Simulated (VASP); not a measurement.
A run of VASP 6.6.1 is set up as follows.

INCAR

```
SYSTEM = WS2
ALGO = Normal
EDIFF = 1E-6
ENCUT = 520
ISIF = 2
ISMEAR = 0
LASPH = .True.
LCHARG = .True.
LELF = .True.
LREAL = .False.
LVHAR = .True.
LWAVE = .False.
NBANDS = 35
NELM = 100
PREC = Accurate
SIGMA = 0.05
```

File KPOINTS:

```
k-points
0
Gamma
  12 12 2
  0 0 0
```

The input POSCAR:

```
WS2
1.0
    3.1268076689     -0.0000012666     -0.0001404140
   -1.5634049313      2.7078952152     -0.0001023751
   -0.0005458681     -0.0007747156     12.1598746746
W S
2 4
Direct
    0.3333337086      0.6666671940      0.2499947442
    0.6666651529      0.3333317798      0.7500064267
    0.3332447068      0.6665864823      0.6215483549
    0.6665795846      0.3332552514      0.1215366996
    0.3334208176      0.6667453343      0.8784627266
    0.6667560294      0.3334139582      0.3784510479
```

Potentials or basis: VASP PAW LDA potentials, release 64 (W_sv, S).

Launch:

```bash
$ cat potpaw_LDA.64/W_sv/POTCAR potpaw_LDA.64/S/POTCAR > POTCAR
$ mpirun -np 1 vasp_std > vasp.out
```

**Question.** Predict the largest force.

**Answer.** 0.048 eV/Å.

**Question.** What does it give for the pressure?

**Answer.** 0.4 GPa.

**Question.** Estimate the band gap on the k mesh.

**Answer.** 0.85 eV (least direct gap 1.89 eV).

Forces in eV/Å, atoms in the order of the input:
```
W    0.000  0.000  0.000
W    0.000  0.000  0.000
S    0.000  0.000 -0.048
S    0.000  0.000 -0.048
S    0.000  0.000  0.048
S    0.000  0.000  0.048
```

Caveat: spin-orbit coupling is left out, which moves the levels of the heavy elements. A k mesh can miss the band edges.

The LDA single point behind this (6 atoms in its input) needed 9.6 min of wall time on one MPI rank of Intel Xeon 8481C. The host was shared with other jobs, which can slow a run.
